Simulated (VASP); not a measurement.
A run of VASP 6.6.1 is set up as follows.

INCAR

```
PREC = Accurate
ENCUT = 520
EDIFF = 1E-7
ISMEAR = -1
SIGMA = 0.05
LREAL = False
LASPH = True
NELM = 100
ALGO = Normal
ISIF = 2
LWAVE = False
LCHARG = False
GGA = PE
IVDW = 12
NBANDS = 26
```

The input KPOINTS:

```
regular mesh
0
Gamma
  6 6 6
```

Contents of POSCAR:

```
LiY3
1.0
    0.0000000000      3.8998520000      3.8998520000
    3.8998520000      0.0000000000      3.8998520000
    3.8998520000      3.8998520000      0.0000000000
Y Li
3 1
Direct
    0.5000000000      0.5000000000      0.5000000000
    0.7500000000      0.7500000000      0.7500000000
    0.2500000000      0.2500000000      0.2500000000
    0.0000000000      0.0000000000      0.0000000000
```

Potentials or basis: VASP PAW PBE potentials, release 64 (Y_sv, Li_sv).

Run with:

```bash
$ cat potpaw_PBE.64/Y_sv/POTCAR potpaw_PBE.64/Li_sv/POTCAR > POTCAR
$ mpirun -np 1 vasp_std > vasp.out
```

Estimate the dispersion energy per atom.

-0.295 eV.

Estimate the band gap on the k mesh.

zero (bands 18 and 19 overlap by 0.82 eV).

Caveat: three body term missing.

Timing: the PBE+D3(BJ) single point behind this (4 atoms in its input) needed 66 s on one MPI rank of Intel Xeon Platinum 8488C (Sapphire Rapids). The host was shared with other jobs, which can slow a run.
